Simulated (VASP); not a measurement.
# PdSeO in VASP: settings compared, part 2 of 2

VASP 6.6.1. Earlier steps stand in the parts before.

### 4 Single point, r2SCAN

Input file POSCAR:

```
PdSeO
1.0
    3.1712542349      0.0000000000      0.0000000000
   -1.5856271174      2.7463867293      0.0000000000
    0.0000000000      0.0000000000     29.7664869208
Pd O Se
1 1 1
Direct
    0.3333333333      0.6666666667      0.3100878569
    0.6666666667      0.3333333333      0.3463461745
    0.6666666667      0.3333333333      0.2506263171
```

Input file INCAR.step1:

```
SYSTEM = PdSeO
PREC = Accurate
ENCUT = 520
ISMEAR = -1
SIGMA = 0.02
LREAL = .False.
LASPH = .True.
NELM = 60
LDIPOL = .True.
IDIPOL = 3
DIPOL = 0.5 0.5 0.302
NBANDS = 18
GGA = PE
ALGO = Normal
EDIFF = 1E-4
LWAVE = .True.
LCHARG = .False.
```

Input file INCAR.step2:

```
SYSTEM = PdSeO
PREC = Accurate
ENCUT = 520
EDIFF = 1E-6
ISMEAR = -1
SIGMA = 0.02
LREAL = .False.
LASPH = .True.
NELM = 60
ALGO = Normal
ISIF = 2
LWAVE = .False.
LCHARG = .False.
LDIPOL = .True.
IDIPOL = 3
DIPOL = 0.5 0.5 0.302
METAGGA = R2SCAN
LMIXTAU = .True.
NBANDS = 18
ISTART = 1
```

Input file KPOINTS:

```
Automatic mesh
0
Gamma
  12 12 1
  0 0 0
```

Potentials or basis: VASP PAW PBE potentials, release 64 (Pd, O, Se).

Launch:

```bash
cat potpaw_PBE.64/Pd/POTCAR potpaw_PBE.64/O/POTCAR potpaw_PBE.64/Se/POTCAR > POTCAR
cp INCAR.step1 INCAR
mpirun -np 1 vasp_std > vasp.out
cp INCAR.step2 INCAR
mpirun -np 1 vasp_std > vasp.out
```

OUTCAR:

```text
SYSTEM = PdSeO
   PREC = Accurate
   ENCUT = 520
   EDIFF = 1E-6
   ISMEAR = -1
   LREAL = .False.
   LASPH = .True.
   NELM = 60
   ISIF = 2
   METAGGA = R2SCAN
   ISTART = 1

 ion  position               nearest neighbor table
   1  0.333  0.667  0.310-   2 2.13   2 2.13   2 2.13   3 2.55   3 2.55   3 2.55
   2  0.667  0.333  0.346-   1 2.13   1 2.13   1 2.13
   3  0.667  0.333  0.251-   1 2.55   1 2.55   1 2.55

  LATTYP: Found a hexagonal cell.
 ALAT       =     3.1712542349
 C/A-ratio  =     9.3863451858

  Lattice vectors:

 A1 = (   3.1712542349,   0.0000000000,   0.0000000000)
 A2 = (  -1.5856271174,   2.7463867293,   0.0000000000)
 A3 = (   0.0000000000,   0.0000000000,  29.7664869208)

Analysis of symmetry for initial positions (statically):
=====================================================================
 Subroutine PRICEL returns:
 Original cell was already a primitive cell.

 Routine SETGRP: Setting up the symmetry group for a
 hexagonal supercell.

 Subroutine GETGRP returns: Found  6 space group operations
 (whereof  6 operations were pure point group operations)
 out of a pool of 24 trial point group operations.

The static configuration has the point symmetry C_3v.

Analysis of symmetry for dynamics (positions and initial velocities):
=====================================================================
 Subroutine PRICEL returns:
 Original cell was already a primitive cell.

 Routine SETGRP: Setting up the symmetry group for a
 hexagonal supercell.

 Subroutine GETGRP returns: Found  6 space group operations
 (whereof  6 operations were pure point group operations)
 out of a pool of 24 trial point group operations.

The dynamic configuration has the point symmetry C_3v.

 Subroutine INISYM returns: Found  6 space group operations
 (whereof  6 operations are pure point group operations),
 and found     1 'primitive' translations

----------------------------------------------------------------------------------------
[... 113 lines left out ...]
   LORBIT       =      0    0 simple, 1 ext, 2 COOP (PROOUT), +10 PAW based schemes
   METAGGA = R2SCAN    functional components
   LHFCALC =     F    Hartree Fock is set to
   AEXX    =    0.0000 exact exchange contribution
   IVDW    =     0    specifies the selected vdW correction
   LEPSILON=     F    determine dielectric tensor
   LRPA    =     F    only Hartree local field effects (RPA)
 non-spin polarized calculation
  energy-cutoff  :      520.00
  volume of cell :      259.25
 maximum number of plane-waves:      7024
 NGX is ok and might be reduce to    24
   NGX = 11   NGY = 11   NGZ =111

 number of electron      21.9999991 magnetization

 dipolmoment           0.000000      0.000000      0.132109 electrons x Angstroem

 Free energy of the ion-electron system (eV)
  ---------------------------------------------------
  ext. energy  EPLUGINS =         0.00000000
  ---------------------------------------------------
  free energy    TOTEN  =       -42.19636435 eV

  energy without entropy =      -42.18673175  energy(sigma->0) =      -42.19154805

 E-fermi :  -4.1172     XC(G=0):  -2.3745

 val. band max:       -4.1279414463   @ k =   0.2500   0.1667   0.0000
 cond. band min:      -4.1142103792   @ k =   0.2500  -0.0000   0.0000
 fundamental gap:      0.0137310671
 Fermi energy:        -4.1171936537

 k-point     1 :       0.0000    0.0000    0.0000
  band No.  band energies     occupation
      1     -23.2192      2.00000
      2     -19.6498      2.00000
      3     -10.3679      2.00000
      4      -9.3658      2.00000
      5      -9.3658      2.00000
      6      -7.9523      2.00000
[... 376 lines left out ...]
      5      -9.0949      2.00000
      6      -8.8245      2.00000
[... 10 lines left out ...]
     17       6.6157      0.00000
     18       6.9908      0.00000

------------------------ aborting loop because EDIFF is reached ----------------------------------------

 vacuum level on the upper side and lower side of the slab       (xc-potential included)         1.344        -1.352

  FORCE on cell =-STRESS in cart. coord.  units (eV):
  Direction    XX          YY          ZZ          XY          YZ          ZX
  --------------------------------------------------------------------------------------
  -------------------------------------------------------------------------------------
  Total        0.0909543      0.0909543      0.0458199      0.0000000      0.0000000      0.0000000
  in kB        0.5620996      0.5620996      0.2831679      0.0000000      0.0000000      0.0000000
  external PRESSURE =       0.4691224 kB  Pullay stress =       0.0000000 kB

 VOLUME and BASIS-vectors are now :
 -----------------------------------------------------------------------------
  energy-cutoff  :      520.00
  volume of cell :      259.25
      direct lattice vectors                 reciprocal lattice vectors
     3.171254235  0.000000000  0.000000000     0.315332649  0.182057390  0.000000000
    -1.585627117  2.746386729  0.000000000     0.000000000  0.364114780  0.000000000
     0.000000000  0.000000000 29.766486921     0.000000000  0.000000000  0.033594828

 POSITION                                       TOTAL-FORCE (eV/Angst)
 -----------------------------------------------------------------------------------
     -0.00000      1.83092      9.23023        -0.000000      0.000000      0.000840
      1.58563      0.91546     10.30951         0.000000     -0.000000      0.024103
      1.58563      0.91546      7.46026         0.000000     -0.000000     -0.024944
 -----------------------------------------------------------------------------------
    total drift:                               -0.000000     -0.000000     -0.002258

  FREE ENERGIE OF THE ION-ELECTRON SYSTEM (eV)
  ---------------------------------------------------
  free  energy   TOTEN  =       -42.1963643509 eV

  energy  without entropy=      -42.1867317473  energy(sigma->0) =      -42.19154805

 vacuum level on the upper side and lower side of the slab         3.457         0.711
```

OSZICAR.step1:

```text
N       E                     dE             d eps       ncg     rms          rms(c)
DAV:   1     0.182217007762E+03    0.18222E+03   -0.76361E+03   684   0.888E+02
DAV:   2     0.639471128204E+01   -0.17582E+03   -0.16306E+03   976   0.191E+02
DAV:   3    -0.153057958068E+02   -0.21701E+02   -0.21272E+02   862   0.803E+01
DAV:   4    -0.157886170566E+02   -0.48282E+00   -0.46944E+00   868   0.131E+01
DAV:   5    -0.157947339316E+02   -0.61169E-02   -0.61165E-02   856   0.139E+00    0.170E+01
DAV:   6    -0.178498648561E+02   -0.20551E+01   -0.26913E+01  1008   0.496E+01    0.217E+01
DAV:   7    -0.136745377430E+02    0.41753E+01   -0.80448E+01  1038   0.286E+01    0.906E+00
DAV:   8    -0.149758369151E+02   -0.13013E+01   -0.45302E+01   900   0.225E+01    0.898E+00
DAV:   9    -0.130556416695E+02    0.19202E+01   -0.44850E+00   808   0.156E+01    0.409E+00
DAV:  10    -0.128105263419E+02    0.24512E+00   -0.19784E+00   910   0.602E+00    0.100E+00
DAV:  11    -0.128166282347E+02   -0.61019E-02   -0.12047E-01   794   0.209E+00    0.403E-01
DAV:  12    -0.128145581759E+02    0.20701E-02   -0.17881E-02   866   0.777E-01    0.304E-01
DAV:  13    -0.128152174451E+02   -0.65927E-03   -0.63121E-03   808   0.472E-01    0.163E-01
DAV:  14    -0.128149169779E+02    0.30047E-03   -0.17212E-03   760   0.239E-01    0.326E-02
DAV:  15    -0.128150853132E+02   -0.16834E-03   -0.15130E-04   630   0.665E-02    0.336E-02
DAV:  16    -0.128151856463E+02   -0.10033E-03   -0.66692E-05   664   0.395E-02    0.618E-03
DAV:  17    -0.128153049345E+02   -0.11929E-03   -0.21485E-05   610   0.236E-02    0.377E-03
DAV:  18    -0.128153622017E+02   -0.57267E-04   -0.71829E-06   646   0.119E-02
   1 F= -.12815362E+02 E0= -.12810220E+02  d E =-.102847E-01
```

Wall time 5.1 min (1 thread of Intel Xeon Platinum 8488C (Sapphire Rapids), shared host); peak memory 0.45 GiB.

Results:

| Property | Result |
| --- | --- |
| Free energy | -42.1964 eV |
| Largest force | 0.025 eV/Å |
| Band gap on the k mesh | zero (bands 11 and 12 overlap by 0.28 eV) |

Forces in eV/Å, atoms in the order of the input:
```
Pd   0.000  0.000  0.001
O    0.000  0.000  0.024
Se   0.000  0.000 -0.025
```

Levels at points of the mesh, in eV from the Fermi level:
| k point | band 8 | band 9 | band 10 | band 11 | band 12 | band 13 | band 14 | band 15 |
| --- | --- | --- | --- | --- | --- | --- | --- | --- |
| (0.00, 0.00, 0.00) | -3.67 | -0.99 | 0.21 | 0.21 | 1.79 | 1.79 | 4.11 | 5.01 |
| (0.50, 0.00, 0.00) | -2.98 | -2.27 | -1.39 | -1.16 | 0.46 | 1.23 | 5.35 | 7.19 |

Caveat: the PAW data sets were made with another functional, which shifts forces and pressure a little.

### 5 Single point, r2SCAN

POSCAR is that of step 4.

Input file INCAR.step1:

```
PREC     = Accurate       # precision mode
ENCUT    = 520            # plane-wave cutoff, eV
ISMEAR   = -1             # smearing method
SIGMA    = 0.02           # smearing width, eV
LREAL    = F              # projectors in reciprocal space
LASPH    = T              # aspherical terms in the spheres
NELM     = 100            # most SCF steps
LDIPOL   = T            
IDIPOL   = 3            
DIPOL    = 0.5 0.5 0.302
NBANDS   = 18             # bands
GGA      = PE             # functional
ALGO     = Normal         # electronic algorithm
EDIFF    = 1E-4           # SCF threshold, eV
LWAVE    = T              # write WAVECAR
LCHARG   = F              # write CHGCAR
```

Input file INCAR.step2:

```
PREC     = Accurate       # precision mode
ENCUT    = 520            # plane-wave cutoff, eV
EDIFF    = 1E-7           # SCF threshold, eV
ISMEAR   = -1             # smearing method
SIGMA    = 0.02           # smearing width, eV
LREAL    = F              # projectors in reciprocal space
LASPH    = T              # aspherical terms in the spheres
NELM     = 100            # most SCF steps
ALGO     = Normal         # electronic algorithm
ISIF     = 2              # what is computed and relaxed
LWAVE    = F              # write WAVECAR
LCHARG   = F              # write CHGCAR
LDIPOL   = T            
IDIPOL   = 3            
DIPOL    = 0.5 0.5 0.302
METAGGA  = R2SCAN         # meta-GGA
LMIXTAU  = T            
NBANDS   = 18             # bands
ISTART   = 1
```

Input file KPOINTS:

```
Automatic mesh
0
Gamma
  12 12 1
```

Potentials or basis: VASP PAW PBE potentials, release 64 (Pd, O, Se).

Launch:

```bash
cat potpaw_PBE.64/Pd/POTCAR potpaw_PBE.64/O/POTCAR potpaw_PBE.64/Se/POTCAR > POTCAR
cp INCAR.step1 INCAR
mpirun -np 1 vasp_std > vasp.out
cp INCAR.step2 INCAR
mpirun -np 1 vasp_std > vasp.out
```

OUTCAR:

```text
PREC = Accurate
   ENCUT = 520
   EDIFF = 1E-7
   ISMEAR = -1
   LREAL = F
   LASPH = T
   NELM = 100
   ISIF = 2
   METAGGA = R2SCAN
   ISTART = 1

 ion  position               nearest neighbor table
   1  0.333  0.667  0.310-   2 2.13   2 2.13   2 2.13   3 2.55   3 2.55   3 2.55
   2  0.667  0.333  0.346-   1 2.13   1 2.13   1 2.13
   3  0.667  0.333  0.251-   1 2.55   1 2.55   1 2.55

  LATTYP: Found a hexagonal cell.
 ALAT       =     3.1712542349
 C/A-ratio  =     9.3863451858

  Lattice vectors:

 A1 = (   3.1712542349,   0.0000000000,   0.0000000000)
 A2 = (  -1.5856271174,   2.7463867293,   0.0000000000)
 A3 = (   0.0000000000,   0.0000000000,  29.7664869208)

Analysis of symmetry for initial positions (statically):
=====================================================================
 Subroutine PRICEL returns:
 Original cell was already a primitive cell.

 Routine SETGRP: Setting up the symmetry group for a
 hexagonal supercell.

 Subroutine GETGRP returns: Found  6 space group operations
 (whereof  6 operations were pure point group operations)
 out of a pool of 24 trial point group operations.

The static configuration has the point symmetry C_3v.

Analysis of symmetry for dynamics (positions and initial velocities):
=====================================================================
 Subroutine PRICEL returns:
 Original cell was already a primitive cell.

 Routine SETGRP: Setting up the symmetry group for a
 hexagonal supercell.

 Subroutine GETGRP returns: Found  6 space group operations
 (whereof  6 operations were pure point group operations)
 out of a pool of 24 trial point group operations.

The dynamic configuration has the point symmetry C_3v.

 Subroutine INISYM returns: Found  6 space group operations
 (whereof  6 operations are pure point group operations),
 and found     1 'primitive' translations

[... 111 lines left out ...]
  volume/ion in A,a.u.               =      86.42       583.17
  Fermi-wavevector in a.u.,A,eV,Ry     =   0.719409  1.359485  7.041678  0.517549
  Thomas-Fermi vector in A             =   1.808597
   LORBIT       =      0    0 simple, 1 ext, 2 COOP (PROOUT), +10 PAW based schemes
   METAGGA = R2SCAN    functional components
   LHFCALC =     F    Hartree Fock is set to
   AEXX    =    0.0000 exact exchange contribution
   IVDW    =     0    specifies the selected vdW correction
   LEPSILON=     F    determine dielectric tensor
   LRPA    =     F    only Hartree local field effects (RPA)
 non-spin polarized calculation
  energy-cutoff  :      520.00
  volume of cell :      259.25
 maximum number of plane-waves:      7024
 NGX is ok and might be reduce to    24
   NGX = 11   NGY = 11   NGZ =111

 number of electron      21.9999991 magnetization

 dipolmoment           0.000000      0.000000      0.132108 electrons x Angstroem

 Free energy of the ion-electron system (eV)
  ---------------------------------------------------
  ext. energy  EPLUGINS =         0.00000000
  ---------------------------------------------------
  free energy    TOTEN  =       -42.19636491 eV

  energy without entropy =      -42.18673226  energy(sigma->0) =      -42.19154859

 E-fermi :  -4.1171     XC(G=0):  -2.3734

 val. band max:       -4.1278699622   @ k =   0.2500   0.1667   0.0000
 cond. band min:      -4.1141386860   @ k =   0.2500  -0.0000   0.0000
 fundamental gap:      0.0137312762
 Fermi energy:        -4.1171225486

 k-point     1 :       0.0000    0.0000    0.0000
  band No.  band energies     occupation
      1     -23.2191      2.00000
      2     -19.6497      2.00000
      3     -10.3678      2.00000
      4      -9.3657      2.00000
      5      -9.3657      2.00000
      6      -7.9522      2.00000
[... 376 lines left out ...]
      5      -9.0948      2.00000
      6      -8.8244      2.00000
[... 10 lines left out ...]
     17       6.6142      0.00000
     18       6.9897      0.00000

------------------------ aborting loop because EDIFF is reached ----------------------------------------

 vacuum level on the upper side and lower side of the slab       (xc-potential included)         1.354        -1.343

  FORCE on cell =-STRESS in cart. coord.  units (eV):
  Direction    XX          YY          ZZ          XY          YZ          ZX
  --------------------------------------------------------------------------------------
  -------------------------------------------------------------------------------------
  Total        0.0908188      0.0908188      0.0456013      0.0000000      0.0000000     -0.0000000
  in kB        0.5612627      0.5612627      0.2818174      0.0000000      0.0000000     -0.0000000
  external PRESSURE =       0.4681143 kB  Pullay stress =       0.0000000 kB

 VOLUME and BASIS-vectors are now :
 -----------------------------------------------------------------------------
  energy-cutoff  :      520.00
  volume of cell :      259.25
      direct lattice vectors                 reciprocal lattice vectors
     3.171254235  0.000000000  0.000000000     0.315332649  0.182057390  0.000000000
    -1.585627117  2.746386729  0.000000000     0.000000000  0.364114780  0.000000000
     0.000000000  0.000000000 29.766486921     0.000000000  0.000000000  0.033594828

 POSITION                                       TOTAL-FORCE (eV/Angst)
 -----------------------------------------------------------------------------------
     -0.00000      1.83092      9.23023        -0.000000      0.000000      0.000841
      1.58563      0.91546     10.30951         0.000000      0.000000      0.024128
      1.58563      0.91546      7.46026        -0.000000      0.000000     -0.024968
 -----------------------------------------------------------------------------------
    total drift:                               -0.000000      0.000000     -0.002237

  FREE ENERGIE OF THE ION-ELECTRON SYSTEM (eV)
  ---------------------------------------------------
  free  energy   TOTEN  =       -42.1963649148 eV

  energy  without entropy=      -42.1867322561  energy(sigma->0) =      -42.19154859

 vacuum level on the upper side and lower side of the slab         3.463         0.718
```

OUTCAR.step1:

```text
PREC = Accurate
   ENCUT = 520
   ISMEAR = -1
   LREAL = F
   LASPH = T
   NELM = 100
   GGA = PE
   EDIFF = 1E-4

 ion  position               nearest neighbor table
[... 616 lines left out ...]
      1.58563      0.91546     10.30951        -0.000000      0.000000      0.215482
      1.58563      0.91546      7.46026         0.000000     -0.000000     -0.335510
 -----------------------------------------------------------------------------------
    total drift:                               -0.000000     -0.000000     -0.000037

  FREE ENERGIE OF THE ION-ELECTRON SYSTEM (eV)
  ---------------------------------------------------
  free  energy   TOTEN  =       -12.8153622017 eV

  energy  without entropy=      -12.8050775048  energy(sigma->0) =      -12.81021985

 vacuum level on the upper side and lower side of the slab         3.374         0.778
```

OSZICAR.step1:

```text
N       E                     dE             d eps       ncg     rms          rms(c)
DAV:   1     0.182217007762E+03    0.18222E+03   -0.76361E+03   684   0.888E+02
DAV:   2     0.639471128204E+01   -0.17582E+03   -0.16306E+03   976   0.191E+02
DAV:   3    -0.153057958068E+02   -0.21701E+02   -0.21272E+02   862   0.803E+01
DAV:   4    -0.157886170566E+02   -0.48282E+00   -0.46944E+00   868   0.131E+01
DAV:   5    -0.157947339316E+02   -0.61169E-02   -0.61165E-02   856   0.139E+00    0.170E+01
DAV:   6    -0.178498648561E+02   -0.20551E+01   -0.26913E+01  1008   0.496E+01    0.217E+01
DAV:   7    -0.136745377430E+02    0.41753E+01   -0.80448E+01  1038   0.286E+01    0.906E+00
DAV:   8    -0.149758369151E+02   -0.13013E+01   -0.45302E+01   900   0.225E+01    0.898E+00
DAV:   9    -0.130556416695E+02    0.19202E+01   -0.44850E+00   808   0.156E+01    0.409E+00
DAV:  10    -0.128105263419E+02    0.24512E+00   -0.19784E+00   910   0.602E+00    0.100E+00
DAV:  11    -0.128166282347E+02   -0.61019E-02   -0.12047E-01   794   0.209E+00    0.403E-01
DAV:  12    -0.128145581759E+02    0.20701E-02   -0.17881E-02   866   0.777E-01    0.304E-01
DAV:  13    -0.128152174451E+02   -0.65927E-03   -0.63121E-03   808   0.472E-01    0.163E-01
DAV:  14    -0.128149169779E+02    0.30047E-03   -0.17212E-03   760   0.239E-01    0.326E-02
DAV:  15    -0.128150853132E+02   -0.16834E-03   -0.15130E-04   630   0.665E-02    0.336E-02
DAV:  16    -0.128151856463E+02   -0.10033E-03   -0.66692E-05   664   0.395E-02    0.618E-03
DAV:  17    -0.128153049345E+02   -0.11929E-03   -0.21485E-05   610   0.236E-02    0.377E-03
DAV:  18    -0.128153622017E+02   -0.57267E-04   -0.71829E-06   646   0.119E-02
   1 F= -.12815362E+02 E0= -.12810220E+02  d E =-.102847E-01
```

Run time: 5.1 min. Hardware: 1 thread of Intel Xeon Platinum 8488C (Sapphire Rapids), shared host; peak memory 0.45 GiB.

Results:

| Quantity | Value |
| --- | --- |
| Free energy | -42.1964 eV |
| Largest force | 0.025 eV/Å |
| Band gap on the k mesh | zero (bands 11 and 12 overlap by 0.28 eV) |

Forces on the atoms (eV/Å):
```
Pd   0.000  0.000  0.001
O    0.000  0.000  0.024
Se   0.000  0.000 -0.025
```

Caveat: the PAW data sets were made with another functional, which shifts forces and pressure a little.

### 6 Overview

```csv
level,potentials or basis,gap on the mesh (eV),largest force (eV/Å)
PBE,"VASP PAW PBE potentials, release 64 (Pd, O, Se)",none,0.34
LDA,"VASP PAW LDA potentials, release 64 (Pd, O, Se)",none,0.59
r2SCAN,"VASP PAW PBE potentials, release 64 (Pd, O, Se)",none,0.02
```

Alike in all rows: task single point; no spin polarisation; cell as given; k mesh 12 × 12 × 1; cutoff (eV) 520; smearing fermi-dirac 0.02 eV.

Caveats: the PAW data sets were made with another functional, which shifts forces and pressure a little (at least some runs).

Absolute energies hang on the potentials; compare differences alone.

The gap in the log of VASP goes by the Fermi energy; the results here count the filled bands.